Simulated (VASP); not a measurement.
A run of VASP 6.6.1 is set up as follows.

INCAR

```
  ALGO = Normal
  EDIFF = 1E-6
  ENCUT = 600
  GGA = PE
  GGA_COMPAT = False
  ISIF = 2
  ISMEAR = 0
  LASPH = True
  LCHARG = False
  LREAL = False
  LWAVE = False
  NBANDS = 46
  NELM = 120
  PREC = Accurate
  SIGMA = 0.1
```

File KPOINTS:

```
k-points
0
Gamma
  8 8 8
```

Contents of POSCAR:

```
Cd2TeO
1.0
   -2.9417843780      2.9417843780      5.6787427262
    2.9417843780     -2.9417843780      5.6787427262
    2.9417843780      2.9417843780     -5.6787427262
Cd Te O
4 2 2
Direct
    0.2155501339      0.1250000000      0.5905501339
    0.5344498661      0.6250000000      0.4094498661
    0.8750000000      0.4655501339      0.0905501339
    0.3750000000      0.7844498661      0.9094498661
    0.0000000000      0.0000000000      0.0000000000
    0.7500000000      0.2500000000      0.5000000000
    0.5000000000      0.5000000000      0.0000000000
    0.2500000000      0.7500000000      0.5000000000
```

Potentials or basis: VASP PAW PBE potentials, release 64 (Cd, Te, O).

Launch:

```sh
$ cat potpaw_PBE.64/Cd/POTCAR potpaw_PBE.64/Te/POTCAR potpaw_PBE.64/O/POTCAR > POTCAR
$ mpirun -np 1 vasp_std > vasp.out
```

Q: Predict the pressure.

A: 0.3 GPa.

Q: What does it give for the band gap on the k mesh?

A: Zero (bands 36 and 37 overlap by 0.08 eV).

Q: Estimate the largest force.

A: 0.043 eV/Å.

Forces in eV/Å, atoms in the order of the input:
```
Cd   0.000 -0.043  0.000
Cd   0.000  0.043  0.000
Cd  -0.043  0.000  0.000
Cd   0.043  0.000  0.000
Te   0.000  0.000  0.000
Te   0.000  0.000  0.000
O    0.000  0.000  0.000
O    0.000  0.000  0.000
```

Caveat: semilocal functionals underestimate gaps, and a narrow one can read as zero; spin-orbit coupling is left out, which moves the levels of the heavy elements.

Timing: the PBE single point behind this (8 atoms in its input) took 13 min of wall time on one MPI rank of virtual AMD Turin. The host was shared with other jobs, which can slow a run.
